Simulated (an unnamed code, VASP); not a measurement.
**Two plane-wave programs on TaN**

File INCAR:

```
SYSTEM = TaN
  ALGO = Normal
  EDIFF = 1E-6
  ENCUT = 700
  GGA = PE
  GGA_COMPAT = .False.
  ISIF = 2
  ISMEAR = 0
  LASPH = .True.
  LCHARG = .False.
  LREAL = .False.
  LWAVE = .False.
  NBANDS = 16
  NELM = 120
  PREC = Accurate
  SIGMA = 0.15
```

The input KPOINTS:

```
k-points
0
Gamma
  20 20 20
  0 0 0
```

File POSCAR:

```
TaN
1.0
    0.1342583934      2.2474545120      2.2474545120
    2.2474545120      0.1342583934      2.2474545120
    2.2474545120      2.2474545120      0.1342583934
Ta N
1 1
Direct
    0.5000000000      0.5000000000      0.5000000000
    0.0000000000      0.0000000000      0.0000000000
```

Input for the unnamed code:

```yaml
crystal:
  lattice:
    - [0.1342583934, 2.247454512, 2.247454512]
    - [2.247454512, 0.1342583934, 2.247454512]
    - [2.247454512, 2.247454512, 0.1342583934]
  atoms:
    - { symbol: Ta, position: [0.5, 0.5, 0.5] }
    - { symbol: "N", position: [0.0, 0.0, 0.0] }
basis:
  ecutwfc: 520.0
kpoints:
  mp_grid: { grid: [20, 20, 20] }
hamiltonian:
  xc: pbe
  pseudopotentials: { kind: paw, paw: { folder: soft_1 } }
scf:
  occupations: { method: gaussian, width: 0.15 }
output:
  forces: true
  stress: true
  eigenvalues: true
```

Alike in both runs: task single point; functional PBE; k mesh 20 × 20 × 20; occupations gaussian, width 0.15 eV; no spin polarisation.

|  | VASP | unnamed code |
| --- | --- | --- |
| version | VASP 6.6.1 | unnamed code |
| potentials or method | VASP PAW PBE potentials, release 64 (Ta_sv_GW, N) | scalar-relativistic, plane waves, PAW |
| plane-wave cutoff (eV) | 700 | 520 |
| valence electrons in the cell | 18 | 18 |

VASP gave:

| Item | Value |
| --- | --- |
| gap on the k mesh at the Fermi level (eV) | none |
| pressure (GPa) | 15.4 |
| traceless stress, the component that is largest in VASP (GPa) | -3.38 |

Task: Which values does the unnamed code return?

Result: gap on the k mesh at the Fermi level (eV): none; pressure (GPa): 15.2; traceless stress, the component that is largest in VASP (GPa): -3.43.

A gap of «none» marks a metal or a gap that the smearing closes.

Neither program's run includes spin-orbit coupling.

Time and hardware:

|  | unnamed code | VASP |
| --- | --- | --- |
| wall time | 31 s | not given |
| run on | 1 thread | 1 core |
| processor | Arm Neoverse N1 | Intel Xeon 6975P-C (Granite Rapids) |
| launch command | `dft run input.yaml --threads 1 --pin off --max-ram 2048MiB --backend cpu --events-out ev --progress --plain --runs-dir out` | `mpirun -np 1 vasp_std > vasp.out` |

Each time is that of a single run on a host shared with other jobs, which can slow it. A run may also have computed things that aren't shown. The unnamed code was a development build. These times show the scale of the cost.
